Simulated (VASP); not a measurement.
# GdO (F-43m) in VASP: a series of runs

GdO is run at these levels: PBEsol, PBE; tasks: single point.

Everything below comes from runs of VASP 6.6.1. Logs are shortened: lines on timing, memory, paths and dates and some standing lists are left out, and cuts for length are marked.

## Step 1: The cell of the first run

The structure is cubic, space group F-43m (No. 216). The conventional cell has a = 5.400 Å, b = 5.400 Å, c = 5.400 Å, α = 90.00°, β = 90.00°, γ = 90.00°. Within 3.1 Å of Gd (site symmetry -43m) lie 4 O at 2.34 Å. Within 3.1 Å of O (site symmetry -43m) lie 4 Gd at 2.34 Å.

## Step 2: Single point, PBEsol

Contents of INCAR:

```
SYSTEM = GdO
PREC = Accurate
ENCUT = 600
EDIFF = 1E-6
ISMEAR = 0
SIGMA = 0.05
LREAL = .FALSE.
LASPH = .TRUE.
NELM = 200
ALGO = Normal
ISIF = 2
LWAVE = .FALSE.
LCHARG = .FALSE.
GGA = PS
NBANDS = 19
GGA_COMPAT = .FALSE.
LMAXMIX = 6
```

Contents of KPOINTS:

```
regular mesh
0
G
  4 4 4
  0 0 0
```

Contents of POSCAR:

```
GdO
1.0
    0.0000000000      2.7000000000      2.7000000000
    2.7000000000      0.0000000000      2.7000000000
    2.7000000000      2.7000000000      0.0000000000
Gd O
1 1
Direct
    0.0000000000      0.0000000000      0.0000000000
    0.2500000000      0.2500000000      0.2500000000
```

Potentials or basis: VASP PAW PBE potentials, release 64 (Gd, O).

Launch:

```bash
$ cat potpaw_PBE.64/Gd/POTCAR potpaw_PBE.64/O/POTCAR > POTCAR
$ mpirun -np 1 vasp_std > vasp.out
```

OUTCAR:

```text
SYSTEM = GdO
   PREC = Accurate
   ENCUT = 600
   EDIFF = 1E-6
   ISMEAR = 0
   LREAL = .FALSE.
   LASPH = .TRUE.
   NELM = 200
   ISIF = 2
   GGA = PS

 ion  position               nearest neighbor table
   1  0.000  0.000  0.000-   2 2.34   2 2.34   2 2.34   2 2.34
   2  0.250  0.250  0.250-   1 2.34   1 2.34   1 2.34   1 2.34

  LATTYP: Found a face centered cubic cell.
 ALAT       =     5.4000000000

  Lattice vectors:

 A1 = (   0.0000000000,   2.7000000000,   2.7000000000)
 A2 = (   2.7000000000,   0.0000000000,   2.7000000000)
 A3 = (   2.7000000000,   2.7000000000,   0.0000000000)

Analysis of symmetry for initial positions (statically):
=====================================================================
 Subroutine PRICEL returns:
 Original cell was already a primitive cell.

 Routine SETGRP: Setting up the symmetry group for a
 face centered cubic supercell.

 Subroutine GETGRP returns: Found 24 space group operations
 (whereof 24 operations were pure point group operations)
 out of a pool of 48 trial point group operations.

The static configuration has the point symmetry T_d .

Analysis of symmetry for dynamics (positions and initial velocities):
=====================================================================
 Subroutine PRICEL returns:
 Original cell was already a primitive cell.

 Routine SETGRP: Setting up the symmetry group for a
 face centered cubic supercell.

 Subroutine GETGRP returns: Found 24 space group operations
 (whereof 24 operations were pure point group operations)
 out of a pool of 48 trial point group operations.

The dynamic configuration has the point symmetry T_d .

 Subroutine INISYM returns: Found 24 space group operations
 (whereof 24 operations are pure point group operations),
 and found     1 'primitive' translations

----------------------------------------------------------------------------------------

                                     Primitive cell

  volume of cell :      39.3660

  direct lattice vectors                    reciprocal lattice vectors
     0.000000000  2.700000000  2.700000000    -0.185185185  0.185185185  0.185185185
     2.700000000  0.000000000  2.700000000     0.185185185 -0.185185185  0.185185185
     2.700000000  2.700000000  0.000000000     0.185185185  0.185185185 -0.185185185

  length of vectors
[... 61 lines left out ...]
   LSORBIT =      F    spin-orbit coupling
   LASPH  =      T    aspherical Exc in radial PAW
   ENCUT  =  600.0 eV  44.10 Ry    6.64 a.u.   7.63  7.63  7.63*2*pi/ulx,y,z
   NELM   =    200;   NELMIN=  2; NELMDL= -5     # of ELM steps
   EDIFF  = 0.1E-05   stopping-criterion for ELM
   LREAL  =      F    real-space projection
   EDIFFG = 0.1E-04   stopping-criterion for IOM
   NSW    =      0    number of steps for IOM
   IBRION =     -1    ionic relax: 0-MD 1-quasi-New 2-CG
   NFREE  =      0    steps in history (QN), initial steepest desc. (CG)
   ISIF   =      2    stress and relaxation
   ISYM   =      2    0-nonsym 1-usesym 2-fastsym
   POTIM  = 0.5000    time-step for ionic-motion
   TEBEG  =    0.0;   TEEND  =   0.0 temperature during run
   PSTRESS=    0.0 pullay stress
   NELECT =      24.0000    total number of electrons
   NUPDOWN=      -1.0000    fix difference up-down
   EMIN   =  10.00;   EMAX   =-10.00  energy-range for DOS
   EFERMI =   0.00;   METHOD = LEGACY
   ISMEAR =     0;   SIGMA  =   0.05  broadening in eV -4-tet -1-fermi 0-gaus
   EFERMI_NEDOS =   21; number of points for ismear=-14 and -15
   IALGO  =     38    algorithm
   IMIX   =      4    mixing-type and parameters
     AMIX     =   0.40;   BMIX     =  1.00
     AMIX_MAG =   1.60;   BMIX_MAG =  1.00
  volume/ion in A,a.u.               =      19.68       132.83
  Fermi-wavevector in a.u.,A,eV,Ry     =   1.388156  2.623234 26.218100  1.926976
  Thomas-Fermi vector in A             =   2.512309
   LORBIT       =      0    0 simple, 1 ext, 2 COOP (PROOUT), +10 PAW based schemes
   GGA     = PS    functional components
   LHFCALC =     F    Hartree Fock is set to
   AEXX    =    0.0000 exact exchange contribution
   IVDW    =     0    specifies the selected vdW correction
   LEPSILON=     F    determine dielectric tensor
   LRPA    =     F    only Hartree local field effects (RPA)
 non-spin polarized calculation
 Gauss-broadening in eV      SIGMA  =   0.05
  energy-cutoff  :      600.00
  volume of cell :       39.37
 maximum number of plane-waves:      1363
 NGX is ok and might be reduce to    32

 number of electron      24.0000006 magnetization

 Free energy of the ion-electron system (eV)
  ---------------------------------------------------
  ext. energy  EPLUGINS =         0.00000000
  ---------------------------------------------------
  free energy    TOTEN  =       -15.57889631 eV

  energy without entropy =      -15.51521106  energy(sigma->0) =      -15.54705369

 E-fermi :   3.1940     XC(G=0): -10.2746

 val. band max:        3.1884439147   @ k =   0.2500   0.2500   0.0000
 cond. band min:       3.1940545966   @ k =   0.5000   0.2500   0.0000
 fundamental gap:      0.0056106819
 Fermi energy:         3.1940109291

 k-point     1 :       0.0000    0.0000    0.0000
  band No.  band energies     occupation
      1     -38.9744      2.00000
      2     -16.8124      2.00000
      3     -16.8124      2.00000
      4     -16.8124      2.00000
      5     -15.5235      2.00000
      6      -1.7906      2.00000
[... 153 lines left out ...]
      6      -1.5834      2.00000
[... 11 lines left out ...]
     18       8.1326      0.00000
     19       9.3275      0.00000

------------------------ aborting loop because EDIFF is reached ----------------------------------------

  FORCE on cell =-STRESS in cart. coord.  units (eV):
  Direction    XX          YY          ZZ          XY          YZ          ZX
  --------------------------------------------------------------------------------------
  -------------------------------------------------------------------------------------
  Total       -2.3630215     -2.3630215     -2.3630215     -0.0000000      0.0000000      0.0000000
  in kB      -96.1738426    -96.1738426    -96.1738426     -0.0000000      0.0000000      0.0000000
  external PRESSURE =     -96.1738426 kB  Pullay stress =       0.0000000 kB

 VOLUME and BASIS-vectors are now :
 -----------------------------------------------------------------------------
  energy-cutoff  :      600.00
  volume of cell :       39.37
      direct lattice vectors                 reciprocal lattice vectors
     0.000000000  2.700000000  2.700000000    -0.185185185  0.185185185  0.185185185
     2.700000000  0.000000000  2.700000000     0.185185185 -0.185185185  0.185185185
     2.700000000  2.700000000  0.000000000     0.185185185  0.185185185 -0.185185185

 POSITION                                       TOTAL-FORCE (eV/Angst)
 -----------------------------------------------------------------------------------
      0.00000      0.00000      0.00000        -0.000000     -0.000000     -0.000000
      1.35000      1.35000      1.35000         0.000000      0.000000      0.000000
 -----------------------------------------------------------------------------------
    total drift:                                0.000000      0.000000      0.000000

  FREE ENERGIE OF THE ION-ELECTRON SYSTEM (eV)
  ---------------------------------------------------
  free  energy   TOTEN  =       -15.5788963137 eV

  energy  without entropy=      -15.5152110603  energy(sigma->0) =      -15.54705369
```

Wall time 43 s (1 thread of Intel Xeon 8259CL, shared host); peak memory 0.18 GiB.

What came out:

```
Free energy            : -15.5789 eV
Pressure               : -9.6 GPa
Band gap on the k mesh : zero (bands 12 and 13 overlap by 0.01 eV)
```

Caveat: the k points lie up to 0.50 Å⁻¹ apart; the PAW data sets were made with another functional, which shifts forces and pressure a little; spin-orbit coupling is left out, which moves the levels of the heavy elements; the run has no spin polarisation; semilocal functionals describe open f shells poorly, which spoils levels, moments and volumes. Spin polarisation is off, so any magnetic state and its effect on volume and gap are missing.

## Step 3: Single point, PBE, collinear spin, ferromagnetic start

Contents of INCAR:

```
SYSTEM = GdO
  PREC = Accurate
  ENCUT = 600
  EDIFF = 1E-6
  ISMEAR = 0
  SIGMA = 0.05
  LREAL = .FALSE.
  LASPH = .TRUE.
  NELM = 200
  ALGO = Normal
  ISIF = 2
  LWAVE = .FALSE.
  LCHARG = .FALSE.
  ISPIN = 2
  MAGMOM = 7 0
  LORBIT = 11
  LMAXMIX = 6
  GGA = PE
  NBANDS = 23
  GGA_COMPAT = .FALSE.
```

Contents of KPOINTS:

```
regular mesh
0
G
  8 8 8
  0 0 0
```

POSCAR is that of step 2.

Potentials or basis: VASP PAW PBE potentials, release 64 (Gd, O).

Launch:

```bash
$ cat potpaw_PBE.64/Gd/POTCAR potpaw_PBE.64/O/POTCAR > POTCAR
$ mpirun -np 1 vasp_std > vasp.out
```

It took 3.1 min on 1 thread of Intel Xeon 8259CL, shared host; peak memory 0.24 GiB.

The run converged. Its results:

```yaml
Free_energy: -22.0518 eV
Pressure: -0.7 GPa
Net_moment: 7.56 μB per cell
Site_moments: Gd +6.87; O -0.02 μB
Valence_electrons_inside_the_program's_atomic_spheres: Gd 15.21; O 4.99
```

Levels at points of the mesh, in eV from the Fermi level:
Spin up:
| k point | band 14 | band 15 | band 16 | band 17 | band 18 | band 19 |
| --- | --- | --- | --- | --- | --- | --- |
| (0.00, 0.00, 0.00) | -4.69 | -4.69 | -2.21 | 2.55 | 2.55 | 4.49 |
| (0.50, 0.00, 0.00) | -4.57 | -4.57 | 0.18 | 2.42 | 2.42 | 2.97 |
| (0.50, 0.50, 0.00) | -4.18 | -4.18 | -0.89 | 1.00 | 4.12 | 4.62 |
Spin down:
| k point | band 6 | band 7 | band 8 | band 9 | band 10 | band 11 |
| --- | --- | --- | --- | --- | --- | --- |
| (0.00, 0.00, 0.00) | -5.60 | -5.60 | -5.60 | -1.44 | 0.39 | 0.39 |
| (0.50, 0.00, 0.00) | -5.20 | -5.20 | -5.18 | 0.09 | 0.27 | 0.43 |
| (0.50, 0.50, 0.00) | -6.13 | -4.51 | -4.51 | 0.23 | 0.29 | 0.40 |

Caveat: spin-orbit coupling is left out, which moves the levels of the heavy elements; a cell with one magnetic atom can't hold antiferromagnetic order, which such compounds often take; semilocal functionals describe open f shells poorly, which spoils levels, moments and volumes. The state reached can hang on the start; a lower one may exist.
